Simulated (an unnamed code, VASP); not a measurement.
## Two plane-wave programs on HC12

Contents of INCAR:

```
ALGO = Normal
DIPOL = 0.5 0.5 0.294
EDIFF = 1E-7
ENCUT = 520
GGA = CA
IDIPOL = 3
ISIF = 2
ISMEAR = 0
LASPH = True
LCHARG = False
LDIPOL = True
LREAL = Auto
LWAVE = False
NBANDS = 68
NELM = 80
PREC = Accurate
SIGMA = 0.05
```

File KPOINTS:

```
k-points
0
Gamma
  6 4 1
```

POSCAR

```
HC12
1.0
    4.8892663280      0.0000000000      0.0000000000
   -2.4446331640      6.7739291692      0.0000000000
    0.0000000000      0.0000000000     22.7684096771
C H
24 2
Direct
    0.4020794403      0.3041588806      0.1756820110
    0.4020794403      0.8041588805      0.1756820110
    0.9020794403      0.3041588806      0.1756820110
    0.9020794403      0.8041588805      0.1756820110
    0.1630408159      0.3260816317      0.2059829668
    0.1630408159      0.8260816317      0.2059829668
    0.6630408159      0.3260816317      0.2059829668
    0.6630408159      0.8260816317      0.2059829668
    0.1846395683      0.3692791367      0.2666259491
    0.1846395683      0.8692791367      0.2666259491
    0.6846395683      0.3692791367      0.2666259491
    0.6846395683      0.8692791367      0.2666259491
    0.4461625696      0.3923265051      0.2960492075
    0.4461625696      0.8923265051      0.2960492075
    0.9461625696      0.3923265051      0.2960492075
    0.9461625696      0.8923265051      0.2960492075
    0.4715644646      0.4431294558      0.3591099590
    0.4715644646      0.9431294558      0.3591099590
    0.9715644646      0.4431294558      0.3591099590
    0.9715644646      0.9431294558      0.3591099590
    0.2327030006      0.4654044969      0.3851129614
    0.2327030006      0.9654044969      0.3851129614
    0.7327030006      0.4654044969      0.3851129614
    0.7327030006      0.9654044969      0.3851129614
    0.2327030006      0.8102296071      0.4470408703
    0.2327030006      1.1205793867      0.4470408703
```

Input for the unnamed code:

```yaml
crystal:
  lattice:
    - [4.889266328, 0.0, 0.0]
    - [-2.444633164, 6.7739291692, 0.0]
    - [0.0, 0.0, 22.7684096771]
  atoms:
    - { symbol: C, position: [0.4020794403, 0.3041588806, 0.175682011] }
    - { symbol: C, position: [0.4020794403, 0.8041588805, 0.175682011] }
    - { symbol: C, position: [0.9020794403, 0.3041588806, 0.175682011] }
    - { symbol: C, position: [0.9020794403, 0.8041588805, 0.175682011] }
    - { symbol: C, position: [0.1630408159, 0.3260816317, 0.2059829668] }
    - { symbol: C, position: [0.1630408159, 0.8260816317, 0.2059829668] }
    - { symbol: C, position: [0.6630408159, 0.3260816317, 0.2059829668] }
    - { symbol: C, position: [0.6630408159, 0.8260816317, 0.2059829668] }
    - { symbol: C, position: [0.1846395683, 0.3692791367, 0.2666259491] }
    - { symbol: C, position: [0.1846395683, 0.8692791367, 0.2666259491] }
    - { symbol: C, position: [0.6846395683, 0.3692791367, 0.2666259491] }
    - { symbol: C, position: [0.6846395683, 0.8692791367, 0.2666259491] }
    - { symbol: C, position: [0.4461625696, 0.3923265051, 0.2960492075] }
    - { symbol: C, position: [0.4461625696, 0.8923265051, 0.2960492075] }
    - { symbol: C, position: [0.9461625696, 0.3923265051, 0.2960492075] }
    - { symbol: C, position: [0.9461625696, 0.8923265051, 0.2960492075] }
    - { symbol: C, position: [0.4715644646, 0.4431294558, 0.359109959] }
    - { symbol: C, position: [0.4715644646, 0.9431294558, 0.359109959] }
    - { symbol: C, position: [0.9715644646, 0.4431294558, 0.359109959] }
    - { symbol: C, position: [0.9715644646, 0.9431294558, 0.359109959] }
    - { symbol: C, position: [0.2327030006, 0.4654044969, 0.3851129614] }
    - { symbol: C, position: [0.2327030006, 0.9654044969, 0.3851129614] }
    - { symbol: C, position: [0.7327030006, 0.4654044969, 0.3851129614] }
    - { symbol: C, position: [0.7327030006, 0.9654044969, 0.3851129614] }
    - { symbol: H, position: [0.2327030006, 0.8102296071, 0.4470408703] }
    - { symbol: H, position: [0.2327030006, 1.1205793867, 0.4470408703] }
basis:
  ecutwfc: 420
kpoints:
  mp_grid: { grid: [6, 4, 1] }
hamiltonian:
  xc: lda
  pseudopotentials: { kind: paw, paw: { folder: soft_1 } }
scf:
  occupations: { method: gaussian, width: 0.05 }
output:
  forces: true
  eigenvalues: true
efield:
  axis: 3
  dipole_correction: true
  ramp_width: 0.04
```

Alike in both runs: task single point; functional LDA; k mesh 6 × 4 × 1; occupations gaussian, width 0.05 eV; no spin polarisation.

```csv
,VASP,unnamed code
version,VASP 6.6.1,unnamed code
potentials or method,"VASP PAW LDA potentials, release 64 (C, H), cutoff 520 eV","scalar-relativistic, plane waves, PAW"
valence electrons in the cell,98,98
```

```tsv
	VASP	unnamed code	unnamed code less VASP
gap on the k mesh at the Fermi level (eV)	none	none	-
rms of the force components (eV/Å)	1.389	1.393	+0.0039
```

LDA's correlation is that of Perdew and Zunger in VASP and of Perdew and Wang (1992) in the unnamed code. Atom by atom the forces differ by 0.023 eV/Å (rms over components). A gap of «none» marks a metal or a gap that the smearing closes.

How long it took:

|  | unnamed code | VASP |
| --- | --- | --- |
| wall time | 84 s | not given |
| run on | 2 threads | 1 core |
| processor | Arm Neoverse N1 | Intel Xeon Platinum 8488C (Sapphire Rapids) |
| launch command | `dft run input.yaml --threads 2 --pin off --max-ram 6144MiB --backend cpu --events-out ev --progress --plain --runs-dir out` | `mpirun -np 1 vasp_std > vasp.out` |

Each run was timed once on a shared host, so it is rough. A time includes anything else that the run computed. The unnamed code was a development build.
